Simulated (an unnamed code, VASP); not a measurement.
**Two plane-wave programs on KTaO3**

```xyz
5
Lattice="4.1497 0.0000 0.0000 0.0000 4.1497 0.0000 0.0000 0.0000 4.1497" Properties=species:S:1:pos:R:3 pbc="T T T"
K     0.0000    0.0000    0.0000
Ta    2.0749    2.0749    2.0749
O     2.0749    2.0749    0.0000
O     2.0749    0.0000    2.0749
O     0.0000    2.0749    2.0749
```

Change from the starting cell: hydrostatic strain +4.0%.

Alike in both runs: task single point; functional HSE06; k mesh 4 × 4 × 4; no spin polarisation.

|  | VASP | unnamed code |
| --- | --- | --- |
| version | VASP 6.6.1 | unnamed code |
| potentials or method | VASP PAW PBE potentials, release 64 (K_sv, Ta_pv, O) | plane waves, PAW |
| plane-wave cutoff (eV) | 520 | 420 |
| occupations | gaussian, width 0.01 eV | fixed |
| valence electrons in the cell | 38 | 40 |

|  | VASP | unnamed code | unnamed code less VASP |
| --- | --- | --- | --- |
| gap on the k mesh at the Fermi level (eV) | 3.14 | 3.21 | +0.076 |
| pressure (GPa) | -19.5 | -19.6 | -0.12 |

VASP's potentials hold 38 valence electrons a cell and the unnamed code's 40, so a difference there can come from the potentials and not from the codes. The unnamed code's warnings: stress exchange threshold loose, stress scf threshold loose.

Spin-orbit coupling is off throughout.

Cost of the runs:

|  | VASP | unnamed code |
| --- | --- | --- |
| wall time | not given | 17 s |
| run on | 1 MPI rank | 2 threads |
| processor | AMD EPYC 7R13 (Zen 3) | AMD EPYC 7R13 (Zen 3) |
| GPUs | 1 NVIDIA H100 GPU | 1 NVIDIA H100 GPU |
| launch command | `mpirun -np 1 vasp_std > vasp.out` | not recorded |

Each time is that of a single run on a host shared with other jobs, which can slow it. A run may also have computed things that aren't shown. The unnamed code was a development build. These times show the scale of the cost.
